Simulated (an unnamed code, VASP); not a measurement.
## Two plane-wave programs on Ta2O5

```xyz
7
Lattice="2.9689 -2.5262 0.0078 2.9689 2.5262 0.0078 -2.6995 0.0000 4.9227" Properties=species:S:1:pos:R:3 pbc="T T T"
Ta    0.3391   -0.1902    1.4491
Ta    2.8991   -0.1902    3.4892
O     0.7744   -1.0516    3.1956
O    -1.5507   -0.3097    4.7268
O     1.6191    1.1276    2.4691
O     4.7889   -0.3097    0.2115
O     2.4638   -1.0516    1.7426
```

Change from the starting cell: strain -0.015 along x and y, -0.030 along z.

Alike in both runs: task single point; functional r2SCAN; k mesh 6 × 6 × 6; occupations gaussian, width 0.05 eV; no spin polarisation.

```csv
,VASP,unnamed code
version,VASP 6.6.1,unnamed code
potentials or method,"VASP PAW PBE potentials, release 64 (Ta_sv_GW, O)","scalar-relativistic, plane waves, PAW"
plane-wave cutoff (eV),770,500
valence electrons in the cell,56,56
```

```tsv
	VASP	unnamed code	unnamed code less VASP
gap on the k mesh at the Fermi level (eV)	2.96	2.97	+0.010
least direct gap on the mesh (eV)	3.61	3.62	+0.011
pressure (GPa)	20.9	20.1	-0.74
traceless stress, the component that is largest in VASP (GPa)	9.61	8.79	-0.821
rms of the force components (eV/Å)	0.702	0.631	-0.0703
```

VASP's potentials were made for PBE, not for r2SCAN. Atom by atom the forces differ by 0.078 eV/Å (rms over components). With one functional, cell and mesh, what is left measures potentials, basis and numerics.

Neither program's run includes spin-orbit coupling.

Run times:

|  | VASP | unnamed code |
| --- | --- | --- |
| wall time | not given | 8.9 s |
| run on | 1 core | 2 threads |
| processor | Intel Xeon 6975P-C (Granite Rapids) | Intel Xeon 6975P-C (Granite Rapids) |
| launch command | `mpirun -np 1 vasp_std > vasp.out` | `dft run input.yaml --threads 2 --pin off --max-ram 5120MiB --backend cpu --events-out ev --progress --plain --runs-dir out` |

Each run was timed once on a host shared with other jobs, which can slow it. A time includes anything else that the run computed. The unnamed code was a development build. These times show the scale of the cost.
